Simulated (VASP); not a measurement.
Al:

```
Al
1.0
     2.44100    0.00000    0.00000
    -1.22050    2.11396    0.00000
     0.00000    0.00000    3.87249
Al
2
Direct
  0.33333 0.66667 0.25000
  0.66667 0.33333 0.75000
```

This isn't the form of Al at room conditions, which is fcc.

| Item | Value |
| --- | --- |
| Program | VASP 6.6.1 |
| Task | relaxation of cell and atoms |
| Functional | PBEsol |
| Potentials or basis | VASP PAW PBE potentials, release 64 (Al) |
| Cutoff | 500 eV |
| k mesh | 9 × 9 × 6 |
| Occupations | gaussian, width 0.1 eV |
| Spin | no spin polarisation |

At the start: pressure 108.8 GPa; volume 9.99 Å³/atom.

Problem. Where does the relaxation end?

Solution. Over 5 steps the energy falls by 1418.9 meV/atom and the volume is 16.37 Å³/atom (+63.9 %); space group P6_3/mmc (No. 194, to 0.1 Å) before and after.

The path:
| step | energy change (eV) | largest force (eV/Å) | pressure (GPa) | volume (Å³) |
| --- | --- | --- | --- | --- |
| 1 | 0.0000 | 0.0000 | 108.80 | 19.98 |
| 2 | -2.0587 | 0.0000 | -12.31 | 46.70 |
| 3 | -2.8291 | 0.0000 | 0.22 | 32.50 |
| 4 | -2.8292 | 0.0000 | -0.49 | 32.79 |
| 5 | -2.8377 | 0.0000 | -0.42 | 32.75 |

Final structure:
```yaml
crystal:
  lattice:
    - [2.83398, 0.00000, 0.00000]
    - [-1.41699, 2.45430, 0.00000]
    - [0.00000, 0.00000, 4.70798]
  atoms:
    - { symbol: Al, position: [0.33333, 0.66667, 0.25000] }
    - { symbol: Al, position: [0.66667, 0.33333, 0.75000] }
```

Caveat: the volume moved by over 15 % at a fixed basis, so the end points are rough; the PAW data sets were made with another functional, which shifts forces and pressure a little.

The PBEsol cell relaxation behind this (2 atoms in its input) took 14 s of wall time on one MPI rank of AMD EPYC (Zen 3). Launch command: `mpirun -np 1 vasp_std > vasp.out`. The host was shared, so the time is rough.
